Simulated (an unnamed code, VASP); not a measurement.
One calculation of Ca, two programs

POSCAR

```
Ca
1.0
    3.9377488677      0.0000000000      0.0000000000
    0.0000000000      3.9377488677      0.0000000000
    0.0000000000      0.0000000000     23.3532267810
Ca
4
Direct
    0.5000000000      0.5000000000      0.3211547625
    0.0000000000      0.0000000000      0.4403849208
    0.5000000000      0.5000000000      0.5596150792
    0.0000000000      0.0000000000      0.6788452375
```

The input INCAR.step1:

```
SYSTEM = Ca
PREC = Accurate
ENCUT = 520
ISMEAR = -1
SIGMA = 0.025
LREAL = .False.
LASPH = .True.
NELM = 100
LDIPOL = .True.
IDIPOL = 3
DIPOL = 0.5 0.5 0.500
NBANDS = 28
GGA = PE
ALGO = Normal
EDIFF = 1E-4
LWAVE = .True.
LCHARG = .False.
```

INCAR.step2

```
SYSTEM = Ca
PREC = Accurate
ENCUT = 520
EDIFF = 1E-6
ISMEAR = -1
SIGMA = 0.025
LREAL = .False.
LASPH = .True.
NELM = 100
ALGO = Normal
ISIF = 2
LWAVE = .False.
LCHARG = .True.
LDIPOL = .True.
IDIPOL = 3
DIPOL = 0.5 0.5 0.500
METAGGA = R2SCAN
LMIXTAU = .True.
LELF = .True.
LVHAR = .True.
LVACPOTAV = .True.
NBANDS = 28
ISTART = 1
```

File KPOINTS:

```
regular mesh
0
Gamma
  9 9 1
  0 0 0
```

Input for the unnamed code:

```yaml
crystal:
  lattice:
    - [3.9377488677, 0.0, 0.0]
    - [0.0, 3.9377488677, 0.0]
    - [0.0, 0.0, 23.353226781]
  atoms:
    - { symbol: Ca, position: [0.5, 0.5, 0.3211547625] }
    - { symbol: Ca, position: [0.0, 0.0, 0.4403849208] }
    - { symbol: Ca, position: [0.5, 0.5, 0.5596150792] }
    - { symbol: Ca, position: [0.0, 0.0, 0.6788452375] }
basis:
  ecutwfc: 500
kpoints:
  mp_grid: { grid: [9, 9, 1] }
hamiltonian:
  xc: r2scan
scf:
  occupations: { method: fermi_dirac, width: 0.025 }
output:
  forces: true
  stress: true
  eigenvalues: true
efield:
  axis: 3
  dipole_correction: true
  ramp_width: 0.04
```

Alike in both runs: task single point; functional r2SCAN; k mesh 9 × 9 × 1; occupations fermi-dirac, width 0.025 eV; no spin polarisation.

|  | VASP | unnamed code |
| --- | --- | --- |
| version | VASP 6.6.1 | unnamed code |
| potentials or method | VASP PAW PBE potentials, release 64 (Ca_sv) | scalar-relativistic, plane waves, PAW |
| plane-wave cutoff (eV) | 520 | 500 |
| valence electrons in the cell | 40 | 40 |

The unnamed code gave:

| Quantity | Value |
| --- | --- |
| gap on the k mesh at the Fermi level (eV) | none |
| rms of the force components (eV/Å) | 0.050 |
| work function, face that differs most (eV) | 2.82 |

Problem. What did VASP give for the same quantities?

Solution. gap on the k mesh at the Fermi level (eV): none; rms of the force components (eV/Å): 0.047; work function, face that differs most (eV): 2.82.

VASP's potentials were made for PBE, not for r2SCAN. Atom by atom the forces differ by 0.005 eV/Å (rms over components). A gap of «none» marks a metal or a gap that the smearing closes.

How long it took:

|  | unnamed code | VASP |
| --- | --- | --- |
| wall time | 27 s | not given |
| run on | 1 thread | 1 core |
| processor | not recorded | Intel Xeon Platinum 8488C (Sapphire Rapids) |
| launch command | `dft run input.yaml --threads 1 --pin off --max-ram 3072MiB --backend cpu --events-out ev --progress --plain --runs-dir out` | `mpirun -np 1 vasp_std > vasp.out` |

Each time is that of a single run on a host shared with other jobs, which can slow it. A run may also have computed things that aren't shown. The unnamed code was a development build.
